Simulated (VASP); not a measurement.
# V4O in VASP: further runs, part 2 of 3

VASP 6.6.1. Earlier steps stand in the parts before.

### 3 Single point, PBE

Contents of INCAR:

```
ALGO = Normal
DIPOL = 0.5 0.5 0.328
EDIFF = 1E-6
ENCUT = 520
GGA = PE
IDIPOL = 3
ISIF = 2
ISMEAR = 0
LASPH = True
LCHARG = True
LDIPOL = True
LELF = True
LREAL = False
LVACPOTAV = True
LVHAR = True
LWAVE = False
NBANDS = 37
NELM = 100
PREC = Accurate
SIGMA = 0.1
```

Contents of KPOINTS:

```
k-points
0
Gamma
  9 9 1
```

Contents of POSCAR:

```
V4O
1.0
    2.9971751491      0.0000000000      0.0000000000
    0.0000000000      2.9971751491      0.0000000000
    0.0000000000      0.0000000000     21.3333819395
V O
4 1
Direct
    0.5000000000      0.5000000000      0.1874995728
    0.0000000000      0.0000000000      0.2577457053
    0.5000000000      0.5000000000      0.3267158760
    0.0000000000      0.0000000000      0.3906263884
    0.5000000000      0.5000000000      0.4778136898
```

Potentials or basis: VASP PAW PBE potentials, release 64 (V_sv, O).

The run is started by

```console
$ cat potpaw_PBE.64/V_sv/POTCAR potpaw_PBE.64/O/POTCAR > POTCAR
$ mpirun -np 1 vasp_std > vasp.out
```

OUTCAR:

```text
EDIFF = 1E-6
   ENCUT = 520
   GGA = PE
   ISIF = 2
   ISMEAR = 0
   LASPH = True
   LREAL = False
   NELM = 100
   PREC = Accurate

 ion  position               nearest neighbor table
   1  0.500  0.500  0.187-   2 2.60   2 2.60   2 2.60   2 2.60
   2  0.000  0.000  0.258-   3 2.58   3 2.58   3 2.58   3 2.58   1 2.60   1 2.60   1 2.60   1 2.60
                             4 2.83
   3  0.500  0.500  0.327-   4 2.52   4 2.52   4 2.52   4 2.52   2 2.58   2 2.58   2 2.58   2 2.58

   4  0.000  0.000  0.391-   3 2.52   3 2.52   3 2.52   3 2.52   2 2.83
   5  0.500  0.500  0.478-

  LATTYP: Found a simple tetragonal cell.
 ALAT       =     2.9971751491
 C/A-ratio  =     7.1178295823

  Lattice vectors:

 A1 = (   2.9971751491,   0.0000000000,   0.0000000000)
 A2 = (   0.0000000000,   2.9971751491,   0.0000000000)
 A3 = (   0.0000000000,   0.0000000000,  21.3333819395)

Analysis of symmetry for initial positions (statically):
=====================================================================
 Subroutine PRICEL returns:
 Original cell was already a primitive cell.

 Routine SETGRP: Setting up the symmetry group for a
 simple tetragonal supercell.

 Subroutine GETGRP returns: Found  8 space group operations
 (whereof  8 operations were pure point group operations)
 out of a pool of 16 trial point group operations.

The static configuration has the point symmetry C_4v.

Analysis of symmetry for dynamics (positions and initial velocities):
=====================================================================
 Subroutine PRICEL returns:
 Original cell was already a primitive cell.

 Routine SETGRP: Setting up the symmetry group for a
 simple tetragonal supercell.

 Subroutine GETGRP returns: Found  8 space group operations
 (whereof  8 operations were pure point group operations)
 out of a pool of 16 trial point group operations.

The dynamic configuration has the point symmetry C_4v.

 Subroutine INISYM returns: Found  8 space group operations
 (whereof  8 operations are pure point group operations),
 and found     1 'primitive' translations

----------------------------------------------------------------------------------------

                                     Primitive cell

  volume of cell :     191.6390

  direct lattice vectors                    reciprocal lattice vectors
     2.997175149  0.000000000  0.000000000     0.333647501  0.000000000  0.000000000
     0.000000000  2.997175149  0.000000000     0.000000000  0.333647501  0.000000000
     0.000000000  0.000000000 21.333381940     0.000000000  0.000000000  0.046874893

  length of vectors
     2.997175149  2.997175149 21.333381940     0.333647501  0.333647501  0.046874893

  position of ions in fractional coordinates (direct lattice)
     0.500000000  0.500000000  0.187499573
     0.000000000  0.000000000  0.257745705
     0.500000000  0.500000000  0.326715876
     0.000000000  0.000000000  0.390626388
     0.500000000  0.500000000  0.477813690

  ion indices of the primitive-cell ions
   primitive index   ion index
[... 40 lines left out ...]
  0.222222  0.111111  0.000000      8.000000
  0.333333  0.111111  0.000000      8.000000
  0.444444  0.111111  0.000000      8.000000
  0.222222  0.222222  0.000000      4.000000
  0.333333  0.222222  0.000000      8.000000
  0.444444  0.222222  0.000000      8.000000
  0.333333  0.333333  0.000000      4.000000
  0.444444  0.333333  0.000000      8.000000
  0.444444  0.444444  0.000000      4.000000
   k-points           NKPTS =     15   k-points in BZ     NKDIM =     15   number of bands    NBANDS=     37
   number of dos      NEDOS =    301   number of ions     NIONS =      5
   total plane-waves  NPLWV =  92160
   dimension x,y,z NGX =    24 NGY =   24 NGZ =  160
   dimension x,y,z NGXF=    48 NGYF=   48 NGZF=  320
   ions per type =               4   1
   NGX,Y,Z   is equivalent  to a cutoff of  13.31, 13.31, 12.47 a.u.
   NGXF,Y,Z  is equivalent  to a cutoff of  26.62, 26.62, 24.94 a.u.
 SYSTEM =  unknown system
   PREC   = accura    normal or accurate (medium, high low for compatibility)
   ISTART =      0    job   : 0-new  1-cont  2-samecut
   ICHARG =      2    charge: 1-file 2-atom 10-const
   ISPIN  =      1    spin polarized calculation?
   LNONCOLLINEAR =      F non collinear calculations
   LSORBIT =      F    spin-orbit coupling
   LASPH  =      T    aspherical Exc in radial PAW
   ENCUT  =  520.0 eV  38.22 Ry    6.18 a.u.   5.57  5.57 39.67*2*pi/ulx,y,z
   NELM   =    100;   NELMIN=  2; NELMDL= -5     # of ELM steps
   EDIFF  = 0.1E-05   stopping-criterion for ELM
   LREAL  =      F    real-space projection
   EDIFFG = 0.1E-04   stopping-criterion for IOM
   NSW    =      0    number of steps for IOM
   IBRION =     -1    ionic relax: 0-MD 1-quasi-New 2-CG
   NFREE  =      0    steps in history (QN), initial steepest desc. (CG)
   ISIF   =      2    stress and relaxation
   ISYM   =      2    0-nonsym 1-usesym 2-fastsym
   POTIM  = 0.5000    time-step for ionic-motion
   TEBEG  =    0.0;   TEEND  =   0.0 temperature during run
   PSTRESS=    0.0 pullay stress
   NELECT =      58.0000    total number of electrons
   NUPDOWN=      -1.0000    fix difference up-down
   EMIN   =  10.00;   EMAX   =-10.00  energy-range for DOS
   EFERMI =   0.00;   METHOD = LEGACY
   ISMEAR =     0;   SIGMA  =   0.10  broadening in eV -4-tet -1-fermi 0-gaus
   EFERMI_NEDOS =   21; number of points for ismear=-14 and -15
   IALGO  =     38    algorithm
   IMIX   =      4    mixing-type and parameters
     AMIX     =   0.40;   BMIX     =  1.00
     AMIX_MAG =   1.60;   BMIX_MAG =  1.00
  volume/ion in A,a.u.               =      38.33       258.65
  Fermi-wavevector in a.u.,A,eV,Ry     =   1.099148  2.077089 16.437557  1.208126
  Thomas-Fermi vector in A             =   2.235538
   LORBIT       =      0    0 simple, 1 ext, 2 COOP (PROOUT), +10 PAW based schemes
   GGA     = PE    functional components
   LHFCALC =     F    Hartree Fock is set to
   AEXX    =    0.0000 exact exchange contribution
   IVDW    =     0    specifies the selected vdW correction
   LEPSILON=     F    determine dielectric tensor
   LRPA    =     F    only Hartree local field effects (RPA)
 non-spin polarized calculation
 Gauss-broadening in eV      SIGMA  =   0.10
  energy-cutoff  :      520.00
  volume of cell :      191.64
 maximum number of plane-waves:      5215
 NGX is ok and might be reduce to    24
   NGX = 11   NGY = 11   NGZ = 79

 dipolmoment           0.000000      0.000000     -0.351620 electrons x Angstroem

 number of electron      57.9999983 magnetization

 dipolmoment           0.000000      0.000000      0.228206 electrons x Angstroem

 Free energy of the ion-electron system (eV)
  ---------------------------------------------------
  ext. energy  EPLUGINS =         0.00000000
  ---------------------------------------------------
  free energy    TOTEN  =       -37.74271512 eV

  energy without entropy =      -37.70273923  energy(sigma->0) =      -37.72272718

 E-fermi :  -1.2201     XC(G=0):  -5.2010

 val. band max:       -1.2331558932   @ k =   0.0000   0.0000   0.0000
 cond. band min:      -1.1988285709   @ k =   0.1111   0.0000   0.0000
 fundamental gap:      0.0343273223
 Fermi energy:        -1.2200909131

 k-point     1 :       0.0000    0.0000    0.0000
  band No.  band energies     occupation
      1     -65.6572      2.00000
      2     -65.5611      2.00000
      3     -65.1001      2.00000
      4     -64.8755      2.00000
      5     -39.4804      2.00000
      6     -39.4755      2.00000
[... 589 lines left out ...]
     36       1.0636      0.00000
     37       1.0795      0.00000

------------------------ aborting loop because EDIFF is reached ----------------------------------------

  FORCE on cell =-STRESS in cart. coord.  units (eV):
  Direction    XX          YY          ZZ          XY          YZ          ZX
  --------------------------------------------------------------------------------------
  -------------------------------------------------------------------------------------
  Total       -4.8042121     -4.8042121     -8.6779920      0.0000000      0.0000000      0.0000000
  in kB      -40.1650948    -40.1650948    -72.5514123      0.0000000      0.0000000      0.0000000
  external PRESSURE =     -50.9605340 kB  Pullay stress =       0.0000000 kB

 VOLUME and BASIS-vectors are now :
 -----------------------------------------------------------------------------
  energy-cutoff  :      520.00
  volume of cell :      191.64
      direct lattice vectors                 reciprocal lattice vectors
     2.997175149  0.000000000  0.000000000     0.333647501  0.000000000  0.000000000
     0.000000000  2.997175149  0.000000000     0.000000000  0.333647501  0.000000000
     0.000000000  0.000000000 21.333381940     0.000000000  0.000000000  0.046874893

 POSITION                                       TOTAL-FORCE (eV/Angst)
 -----------------------------------------------------------------------------------
      1.49859      1.49859      4.00000         0.000000     -0.000000      0.728486
      0.00000      0.00000      5.49859         0.000000     -0.000000     -0.668912
      1.49859      1.49859      6.96995         0.000000     -0.000000     -0.361828
      0.00000      0.00000      8.33338        -0.000000     -0.000000      4.556501
      1.49859      1.49859     10.19338         0.000000      0.000000     -4.254246
 -----------------------------------------------------------------------------------
    total drift:                                0.000000      0.000000     -0.002158

  FREE ENERGIE OF THE ION-ELECTRON SYSTEM (eV)
  ---------------------------------------------------
  free  energy   TOTEN  =       -37.7427151184 eV

  energy  without entropy=      -37.7027392348  energy(sigma->0) =      -37.72272718

 vacuum level on the upper side and lower side of the slab         7.305         2.705
```

OSZICAR:

```text
N       E                     dE             d eps       ncg     rms          rms(c)
DAV:   1     0.746887145021E+03    0.74689E+03   -0.36393E+04  1382   0.146E+03
DAV:   2     0.127885994651E+01   -0.74561E+03   -0.73145E+03  1145   0.489E+02
DAV:   3    -0.469498113904E+02   -0.48229E+02   -0.46348E+02  1490   0.116E+02
[... 24 lines left out ...]
DAV:  28    -0.377426995129E+02   -0.20419E-04   -0.68419E-05  1464   0.330E-02    0.163E-02
DAV:  29    -0.377427045795E+02   -0.50667E-05   -0.33357E-06  1021   0.113E-02    0.131E-02
DAV:  30    -0.377427102303E+02   -0.56507E-05   -0.61146E-06  1239   0.130E-02    0.966E-03
DAV:  31    -0.377427149790E+02   -0.47488E-05   -0.21552E-06   766   0.550E-03    0.465E-03
DAV:  32    -0.377427151184E+02   -0.13937E-06   -0.20353E-07   695   0.237E-03
   1 F= -.37742715E+02 E0= -.37722727E+02  d E =-.399759E-01
```

Run time: 3.7 min. Hardware: 1 thread of Intel Xeon Platinum 8375C at 2.90GHz (Ice Lake), shared host; peak memory 0.32 GiB.

Results:

* Free energy: -37.7427 eV
* Largest force: 4.557 eV/Å
* Band gap on the k mesh: zero (bands 29 and 30 overlap by 0.11 eV)

Forces on the atoms (eV/Å):
```
V    0.000  0.000  0.728
V    0.000  0.000 -0.669
V    0.000  0.000 -0.362
V    0.000  0.000  4.557
O    0.000  0.000 -4.254
```

Caveat: the run has no spin polarisation. With open d or f shells a metallic result of PBE can be an artefact of self-interaction; +U or a hybrid may open a gap.

[end of part 2 of 3]
